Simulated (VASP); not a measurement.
A run of VASP 6.6.1:

POSCAR

```
Cu
1.0
    0.0000000000      1.7817910589      1.7817910589
    1.7817910589      0.0000000000      1.7817910589
    1.7817910589      1.7817910589      0.0000000000
Cu
1
Direct
    0.0000000000      0.0000000000      0.0000000000
```

Contents of INCAR.step1:

```
SYSTEM = Cu
  PREC = Accurate
  ENCUT = 520
  EDIFF = 1E-6
  ISMEAR = 0
  SIGMA = 0.1
  LREAL = .FALSE.
  LASPH = .TRUE.
  NELM = 120
  ALGO = Normal
  ISIF = 2
  LWAVE = .FALSE.
  LCHARG = .TRUE.
  LMAXMIX = 4
  GGA = PS
  NBANDS = 12
  GGA_COMPAT = .FALSE.
  NEDOS = 2001
  LORBIT = 11
```

File KPOINTS.step1:

```
Automatic mesh
0
G
  20 20 20
  0 0 0
```

Contents of INCAR.step2:

```
SYSTEM = Cu
  PREC = Accurate
  ENCUT = 520
  EDIFF = 1E-6
  ISMEAR = -5
  SIGMA = 0.1
  LREAL = .FALSE.
  LASPH = .TRUE.
  NELM = 120
  ALGO = Normal
  ISIF = 2
  LWAVE = .FALSE.
  LCHARG = .FALSE.
  LMAXMIX = 4
  GGA = PS
  LORBIT = 10
  NEDOS = 1001
  ICHARG = 11
  GGA_COMPAT = .FALSE.
```

KPOINTS.step2

```
Automatic mesh
0
G
  30 30 30
  0 0 0
```

Potentials or basis: VASP PAW PBE potentials, release 64 (Cu).

The run is started by

```console
$ cat potpaw_PBE.64/Cu/POTCAR > POTCAR
$ cp INCAR.step1 INCAR
$ cp KPOINTS.step1 KPOINTS
$ mpirun -np 1 vasp_std > vasp.out
$ cp INCAR.step2 INCAR
$ cp KPOINTS.step2 KPOINTS
$ mpirun -np 1 vasp_std > vasp.out
```

Hardware: 1 thread of Intel Xeon 8481C, with other jobs on the host.

Q: Estimate the wall time of this run.

A: It took 47 s on 1 thread of Intel Xeon 8481C, on a shared host, peak memory 0.19 GiB. Counts: k points 752.
